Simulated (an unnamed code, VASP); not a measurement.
## One calculation of MgO, two programs

Contents of INCAR:

```
SYSTEM = MgO
ALGO     = Normal         ! electronic algorithm
DIPOL    = 0.5 0.5 0.500
EDIFF    = 1E-6           ! SCF threshold, eV
ENCUT    = 520            ! plane-wave cutoff, eV
GGA_COMPAT= .FALSE.      
IDIPOL   = 3            
ISIF     = 2              ! what is computed and relaxed
ISMEAR   = 0              ! smearing method
LASPH    = .TRUE.         ! aspherical terms in the spheres
LCHARG   = .TRUE.         ! write CHGCAR
LDIPOL   = .TRUE.       
LELF     = .TRUE.         ! ELF
LREAL    = .FALSE.        ! projectors in reciprocal space
LVACPOTAV= .TRUE.       
LVHAR    = .TRUE.       
LWAVE    = .FALSE.        ! write WAVECAR
NBANDS   = 11             ! bands
NELM     = 120            ! most SCF steps
NELMDL   = -8           
PREC     = Accurate       ! precision mode
SIGMA    = 0.02           ! smearing width, eV
```

Contents of KPOINTS:

```
k-points
0
G
  9 9 1
  0 0 0
```

File POSCAR:

```
MgO
1.0
    3.0830000000      0.0000000000      0.0000000000
   -1.5415000000      2.6699563199      0.0000000000
    0.0000000000      0.0000000000     28.0000000000
Mg O
1 1
Direct
    0.3333333333      0.6666666667      0.5127500000
    0.6666666667      0.3333333333      0.4872500000
```

Input for the unnamed code:

```yaml
crystal:
  lattice:
    - [3.083, 0.0, 0.0]
    - [-1.5415, 2.6699563199, 0.0]
    - [0.0, 0.0, 28.0]
  atoms:
    - { symbol: Mg, position: [0.3333333333, 0.6666666667, 0.51275] }
    - { symbol: O, position: [0.6666666667, 0.3333333333, 0.48725] }
  periodic: [true, true, false]
basis:
  ecutwfc: 420
kpoints:
  mp_grid: { grid: [9, 9, 1] }
hamiltonian:
  xc: lda
scf:
  occupations: { method: gaussian, width: 0.02 }
output:
  forces: true
  stress: true
  eigenvalues: true
```

Alike in both runs: task single point; functional LDA; k mesh 9 × 9 × 1; occupations gaussian, width 0.02 eV; no spin polarisation.

|  | VASP | unnamed code |
| --- | --- | --- |
| version | VASP 6.6.1 | unnamed code |
| potentials or method | VASP PAW LDA potentials, release 64 (Mg, O), cutoff 520 eV | scalar-relativistic, plane waves, PAW |
| valence electrons in the cell | 8 | 16 |

|  | VASP | unnamed code | unnamed code less VASP |
| --- | --- | --- | --- |
| gap on the k mesh at the Fermi level (eV) | 0.78 | 0.80 | +0.027 |
| least direct gap on the mesh (eV) | 0.78 | 0.80 | +0.027 |
| rms of the force components (eV/Å) | 1.893 | 1.884 | -0.0090 |

LDA's correlation is that of Perdew and Zunger in VASP and of Perdew and Wang (1992) in the unnamed code. Atom by atom the forces differ by 0.009 eV/Å (rms over components). VASP's potentials hold 8 valence electrons a cell and the unnamed code's 16, so a difference there can come from the potentials and not from the codes.

Run times:

|  | unnamed code | VASP |
| --- | --- | --- |
| wall time | 0.67 s | not given |
| run on | 4 threads | 1 core |
| processor | Intel Xeon 6975P-C (Granite Rapids) | Intel Xeon 6975P-C (Granite Rapids) |
| launch command | `dft run input.yaml --threads 4 --pin off --max-ram 12288MiB --backend cpu --events-out ev --progress --plain --runs-dir out` | `mpirun -np 1 vasp_std > vasp.out` |

Each time is that of a single run on a host shared with other jobs, which can slow it. A run may also have computed things that aren't shown. The unnamed code was a development build.
